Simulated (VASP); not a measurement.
# BAs (Cmm2) in VASP: a series of runs, part 2 of 2

VASP 6.6.1. Earlier steps stand in the parts before.

### Step 3. Single point, PBE (atom 5 (As) moved +0.030 Å along Cartesian [0 1 0])

The input, INCAR:

```
SYSTEM = BAs
PREC = Accurate ; ENCUT = 500
EDIFF = 1E-6 ; ISMEAR = 0
SIGMA = 0.05 ; LREAL = .False.
LASPH = .True. ; NELM = 120
ALGO = Normal ; ISIF = 2
LWAVE = .False. ; LCHARG = .False.
GGA = PE ; NBANDS = 26
GGA_COMPAT = .False.
```

The input, KPOINTS:

```
regular mesh
0
Gamma
  6 6 6
  0 0 0
```

The input, POSCAR:

```
BAs
1.0
    4.8088223222      0.0000000000      0.0000000000
    0.0000000000     -4.8088223222      0.0000000000
    0.0000000000      0.0000000000     -4.8088223222
B As
4 4
Direct
    0.0000000000      0.0000000000      0.0000000000
    0.5000000000      0.5000000000      0.0000000000
    0.5000000000      0.0000000000      0.5000000000
    0.0000000000      0.5000000000      0.5000000000
    0.7500000000      0.7437614663      0.7500000000
    0.2500000000      0.2500000000      0.7500000000
    0.2500000000      0.7500000000      0.2500000000
    0.7500000000      0.2500000000      0.2500000000
```

Potentials or basis: VASP PAW PBE potentials, release 64 (B, As).

Command:

```console
$ cat potpaw_PBE.64/B/POTCAR potpaw_PBE.64/As/POTCAR > POTCAR
$ mpirun -np 1 vasp_std > vasp.out
```

OUTCAR:

```text
SYSTEM = BAs
   PREC = Accurate
   ENCUT = 500
   EDIFF = 1E-6
   ISMEAR = 0
   LREAL = .False.
   LASPH = .True.
   NELM = 120
   ISIF = 2
   GGA = PE

 ion  position               nearest neighbor table
   1  0.000  0.000  0.000-   6 2.08   7 2.08   8 2.08   5 2.10
   2  0.500  0.500  0.000-   5 2.07   6 2.08   7 2.08   8 2.08
   3  0.500  0.000  0.500-   6 2.08   7 2.08   8 2.08   5 2.10
   4  0.000  0.500  0.500-   5 2.07   6 2.08   7 2.08   8 2.08
   5  0.750  0.744  0.750-   2 2.07   4 2.07   3 2.10   1 2.10
   6  0.250  0.250  0.750-   1 2.08   2 2.08   3 2.08   4 2.08
   7  0.250  0.750  0.250-   1 2.08   2 2.08   3 2.08   4 2.08
   8  0.750  0.250  0.250-   1 2.08   2 2.08   3 2.08   4 2.08

  LATTYP: Found a simple cubic cell.
 ALAT       =     4.8088223222

  Lattice vectors:

 A1 = (   4.8088223222,   0.0000000000,   0.0000000000)
 A2 = (   0.0000000000,  -4.8088223222,   0.0000000000)
 A3 = (   0.0000000000,   0.0000000000,  -4.8088223222)

Analysis of symmetry for initial positions (statically):
=====================================================================
 Subroutine PRICEL returns:
 Original cell was already a primitive cell.

 Routine SETGRP: Setting up the symmetry group for a
 simple cubic supercell.

 Subroutine GETGRP returns: Found  4 space group operations
 (whereof  2 operations were pure point group operations)
 out of a pool of 48 trial point group operations.

The static configuration has the point symmetry C_1h.
 The point group associated with its full space group is C_2v.

Analysis of symmetry for dynamics (positions and initial velocities):
=====================================================================
 Subroutine PRICEL returns:
 Original cell was already a primitive cell.

 Routine SETGRP: Setting up the symmetry group for a
 simple cubic supercell.

 Subroutine GETGRP returns: Found  4 space group operations
 (whereof  2 operations were pure point group operations)
 out of a pool of 48 trial point group operations.

The dynamic configuration has the point symmetry C_1h.
 The point group associated with its full space group is C_2v.

 Subroutine INISYM returns: Found  4 space group operations
 (whereof  2 operations are pure point group operations),
 and found     1 'primitive' translations

----------------------------------------------------------------------------------------

                                     Primitive cell

  volume of cell :     111.2029

  direct lattice vectors                    reciprocal lattice vectors
     4.808822322  0.000000000  0.000000000     0.207951123  0.000000000  0.000000000
     0.000000000 -4.808822322  0.000000000     0.000000000 -0.207951123  0.000000000
     0.000000000  0.000000000 -4.808822322     0.000000000  0.000000000 -0.207951123

  length of vectors
     4.808822322  4.808822322  4.808822322     0.207951123  0.207951123  0.207951123

  position of ions in fractional coordinates (direct lattice)
     0.000000000  0.000000000  0.000000000
     0.500000000  0.500000000  0.000000000
     0.500000000  0.000000000  0.500000000
[... 37 lines left out ...]

 Subroutine IBZKPT returns following result:
 ===========================================

 Found     52 irreducible k-points:

 Following reciprocal coordinates:
            Coordinates               Weight
  0.000000  0.000000  0.000000      1.000000
  0.166667  0.000000  0.000000      4.000000
  0.000000  0.166667  0.000000      2.000000
  0.333333  0.000000  0.000000      4.000000
  0.000000  0.333333  0.000000      2.000000
  0.500000  0.000000  0.000000      2.000000
[... 16 lines left out ...]
  0.333333  0.000000  0.500000      4.000000
  0.500000  0.500000  0.000000      2.000000
 [... further k-points ...]
   k-points           NKPTS =     52   k-points in BZ     NKDIM =     52   number of bands    NBANDS=     26
   number of dos      NEDOS =    301   number of ions     NIONS =      8
   total plane-waves  NPLWV =  46656
   dimension x,y,z NGX =    36 NGY =   36 NGZ =   36
   dimension x,y,z NGXF=    72 NGYF=   72 NGZF=   72
   ions per type =               4   4
   NGX,Y,Z   is equivalent  to a cutoff of  12.45, 12.45, 12.45 a.u.
   NGXF,Y,Z  is equivalent  to a cutoff of  24.89, 24.89, 24.89 a.u.
 SYSTEM =  BAs
   PREC   = accura    normal or accurate (medium, high low for compatibility)
   ISTART =      0    job   : 0-new  1-cont  2-samecut
   ICHARG =      2    charge: 1-file 2-atom 10-const
   ISPIN  =      1    spin polarized calculation?
   LNONCOLLINEAR =      F non collinear calculations
   LSORBIT =      F    spin-orbit coupling
   LASPH  =      T    aspherical Exc in radial PAW
   ENCUT  =  500.0 eV  36.75 Ry    6.06 a.u.   8.77  8.77  8.77*2*pi/ulx,y,z
   NELM   =    120;   NELMIN=  2; NELMDL= -5     # of ELM steps
   EDIFF  = 0.1E-05   stopping-criterion for ELM
   LREAL  =      F    real-space projection
   EDIFFG = 0.1E-04   stopping-criterion for IOM
   NSW    =      0    number of steps for IOM
   IBRION =     -1    ionic relax: 0-MD 1-quasi-New 2-CG
   NFREE  =      0    steps in history (QN), initial steepest desc. (CG)
   ISIF   =      2    stress and relaxation
   ISYM   =      2    0-nonsym 1-usesym 2-fastsym
   POTIM  = 0.5000    time-step for ionic-motion
   TEBEG  =    0.0;   TEEND  =   0.0 temperature during run
   PSTRESS=    0.0 pullay stress
   NELECT =      32.0000    total number of electrons
   NUPDOWN=      -1.0000    fix difference up-down
   EMIN   =  10.00;   EMAX   =-10.00  energy-range for DOS
   EFERMI =   0.00;   METHOD = LEGACY
   ISMEAR =     0;   SIGMA  =   0.05  broadening in eV -4-tet -1-fermi 0-gaus
   EFERMI_NEDOS =   21; number of points for ismear=-14 and -15
   IALGO  =     38    algorithm
   IMIX   =      4    mixing-type and parameters
     AMIX     =   0.40;   BMIX     =  1.00
     AMIX_MAG =   1.60;   BMIX_MAG =  1.00
  volume/ion in A,a.u.               =      13.90        93.80
  Fermi-wavevector in a.u.,A,eV,Ry     =   1.080818  2.042451 15.893898  1.168169
  Thomas-Fermi vector in A             =   2.216819
   LORBIT       =      0    0 simple, 1 ext, 2 COOP (PROOUT), +10 PAW based schemes
   GGA     = PE    functional components
   LHFCALC =     F    Hartree Fock is set to
   AEXX    =    0.0000 exact exchange contribution
   IVDW    =     0    specifies the selected vdW correction
   LEPSILON=     F    determine dielectric tensor
   LRPA    =     F    only Hartree local field effects (RPA)
 non-spin polarized calculation
 Gauss-broadening in eV      SIGMA  =   0.05
  energy-cutoff  :      500.00
  volume of cell :      111.20
 maximum number of plane-waves:      2872
   NGX = 17   NGY = 17   NGZ = 17

 number of electron      32.0000004 magnetization

 Free energy of the ion-electron system (eV)
  ---------------------------------------------------
  ext. energy  EPLUGINS =         0.00000000
  ---------------------------------------------------
  free energy    TOTEN  =       -45.64494377 eV

  energy without entropy =      -45.64494377  energy(sigma->0) =      -45.64494377

 E-fermi :   6.1689     XC(G=0): -10.4982

 val. band max:        5.9603987154   @ k =   0.0000   0.0000   0.0000
 cond. band min:       7.1106153309   @ k =   0.1667   0.0000   0.0000
 fundamental gap:      1.1502166155
 Fermi energy:         6.1689282952

 k-point     1 :       0.0000    0.0000    0.0000
  band No.  band energies     occupation
      1      -9.3138      2.00000
      2      -5.2299      2.00000
      3      -5.2276      2.00000
      4      -5.2270      2.00000
      5      -2.5446      2.00000
      6      -2.5096      2.00000
[... 685 lines left out ...]
     25      12.7664      0.00000
     26      12.7870      0.00000

 [... further k-points ...]
[... 5 lines left out ...]
  --------------------------------------------------------------------------------------
  -------------------------------------------------------------------------------------
  Total        0.4641749      0.4475256      0.4641749     -0.0000000      0.0000000      0.2050411
  in kB        6.6876890      6.4478108      6.6876890     -0.0000000      0.0000000      2.9541684
  external PRESSURE =       6.6077296 kB  Pullay stress =       0.0000000 kB

 VOLUME and BASIS-vectors are now :
 -----------------------------------------------------------------------------
  energy-cutoff  :      500.00
  volume of cell :      111.20
      direct lattice vectors                 reciprocal lattice vectors
     4.808822322  0.000000000  0.000000000     0.207951123  0.000000000  0.000000000
     0.000000000 -4.808822322  0.000000000     0.000000000 -0.207951123  0.000000000
     0.000000000  0.000000000 -4.808822322     0.000000000  0.000000000 -0.207951123

 POSITION                                       TOTAL-FORCE (eV/Angst)
 -----------------------------------------------------------------------------------
      0.00000      0.00000      0.00000        -0.066497      0.118856      0.066497
      2.40441     -2.40441      0.00000        -0.073371      0.123511     -0.073371
      2.40441      0.00000     -2.40441         0.066497      0.118856     -0.066497
      0.00000     -2.40441     -2.40441         0.073371      0.123511      0.073371
      3.60662     -3.57662     -3.60662        -0.000000     -0.578060      0.000000
      1.20221     -1.20221     -3.60662         0.000000      0.082559      0.000000
      1.20221     -3.60662     -1.20221         0.000000     -0.071792      0.000000
      3.60662     -1.20221     -1.20221         0.000000      0.082559      0.000000
 -----------------------------------------------------------------------------------
    total drift:                               -0.000000     -0.000005     -0.000000

  FREE ENERGIE OF THE ION-ELECTRON SYSTEM (eV)
  ---------------------------------------------------
  free  energy   TOTEN  =       -45.6449437694 eV

  energy  without entropy=      -45.6449437694  energy(sigma->0) =      -45.64494377
```

Run time: 2.6 min. Hardware: 1 thread of Intel Xeon 8259CL, shared host; peak memory 0.27 GiB.

What came out:

```
Free energy            : -45.6449 eV
Pressure               : 0.7 GPa
Largest force          : 0.578 eV/Å
Band gap on the k mesh : 1.15 eV
```

Forces on the atoms (eV/Å):
```
B   -0.066  0.119  0.066
B   -0.073  0.124 -0.073
B    0.066  0.119 -0.066
B    0.073  0.124  0.073
As   0.000 -0.578  0.000
As   0.000  0.083  0.000
As   0.000 -0.072  0.000
As   0.000  0.083  0.000
```

Levels at points of the mesh, in eV from the valence-band top:
| k point | band 14 | band 15 | band 16 | band 17 | band 18 | band 19 |
| --- | --- | --- | --- | --- | --- | --- |
| (0.00, 0.00, 0.00) | -0.10 | -0.05 | 0.00 | 1.35 | 1.37 | 1.41 |
| (0.50, 0.00, 0.00) | -2.70 | -2.70 | -2.70 | 1.61 | 1.61 | 4.42 |
| (0.00, 0.50, 0.00) | -2.73 | -2.67 | -2.63 | 1.59 | 1.63 | 4.41 |
| (0.50, 0.50, 0.00) | -1.98 | -1.98 | -1.94 | 3.40 | 3.42 | 3.42 |
| (0.50, 0.00, 0.50) | -1.99 | -1.97 | -1.91 | 3.37 | 3.42 | 3.42 |
| (0.50, 0.50, 0.50) | -1.83 | -1.81 | -1.75 | 2.51 | 2.52 | 2.53 |

Caveat: the cell differs from its parent crystal (atom 5 (As) moved +0.030 Å along Cartesian [0 1 0]).

### Step 4. Single point, PBE

The input, INCAR:

```
SYSTEM = BAs
PREC = Accurate
ENCUT = 500
EDIFF = 1E-6
ISMEAR = -4
SIGMA = 0.05
LREAL = .FALSE.
LASPH = .TRUE.
NELM = 120
ALGO = Normal
ISIF = 2
LWAVE = .FALSE.
LCHARG = .FALSE.
GGA = PE
NBANDS = 26
GGA_COMPAT = .FALSE.
```

The input, KPOINTS:

```
Automatic mesh
0
G
  6 6 6
  0 0 0
```

POSCAR, as its differences from that of step 3:

```diff
@@ -12,3 +12,3 @@
     0.0000000000      0.5000000000      0.5000000000
-    0.7500000000      0.7437614663      0.7500000000
+    0.7500000000      0.7541590225      0.7500000000
     0.2500000000      0.2500000000      0.7500000000
```

Command:

```console
$ cat potpaw_PBE.64/B/POTCAR potpaw_PBE.64/As/POTCAR > POTCAR
$ mpirun -np 1 vasp_std > vasp.out
```

Wall time 2.7 min (1 thread of Intel Xeon 8259CL, shared host); peak memory 0.27 GiB.

It converged, with:

```
Free energy            : -45.6498 eV
Pressure               : 0.7 GPa
Largest force          : 0.386 eV/Å
Band gap on the k mesh : 1.17 eV
```

Forces in eV/Å, atoms in the order of the input:
```
B    0.048 -0.082 -0.048
B    0.045 -0.080  0.045
B   -0.048 -0.082  0.048
B   -0.045 -0.080 -0.045
As   0.000  0.386  0.000
As   0.000 -0.055  0.000
As   0.000  0.048  0.000
As   0.000 -0.055  0.000
```

Stress tensor (GPa, compression positive):
```
 0.65  0.00 -0.20
 0.00  0.64  0.00
-0.20  0.00  0.65
```

Levels at points of the mesh, in eV from the valence-band top:
```csv
k point,band 12,band 13,band 14,band 15,band 16,band 17,band 18,band 19,band 20,band 21
"(0.00, 0.00, 0.00)",-4.03,-4.01,-0.07,-0.03,0.00,1.38,1.40,1.42,1.43,1.44
"(0.50, 0.00, 0.00)",-4.12,-2.68,-2.68,-2.68,-2.68,1.63,1.63,4.44,4.44,5.20
"(0.00, 0.50, 0.00)",-4.12,-2.73,-2.70,-2.66,-2.63,1.62,1.64,4.43,4.46,5.18
"(0.50, 0.50, 0.00)",-5.01,-1.99,-1.97,-1.96,-1.94,3.42,3.44,3.44,3.45,5.99
"(0.50, 0.00, 0.50)",-5.00,-2.01,-1.97,-1.96,-1.92,3.41,3.44,3.44,3.47,5.96
"(0.50, 0.50, 0.50)",-1.83,-1.82,-1.81,-1.80,-1.76,2.53,2.54,2.54,2.55,4.66
```

A k mesh can miss the band edges. A hybrid or GW would open this gap; PBE tends to underestimate it.

### Step 5. Overview

| cell | smearing | gap on the mesh (eV) | pressure (GPa) | largest force (eV/Å) |
| --- | --- | --- | --- | --- |
| as given, atomic positions A | gaussian 0.05 eV | 1.11 | 0.7 | 0.96 |
| as given, atomic positions B | gaussian 0.05 eV | 1.15 | 0.7 | 0.58 |
| as given, atomic positions C | tetrahedron | 1.17 | 0.7 | 0.39 |

Alike in all rows: task single point; level PBE; potentials or basis VASP PAW PBE potentials, release 64 (B, As); no spin polarisation; k mesh 6 × 6 × 6; cutoff (eV) 500.

Total energies depend on the potentials used, so only differences within one code and one set of settings carry meaning.
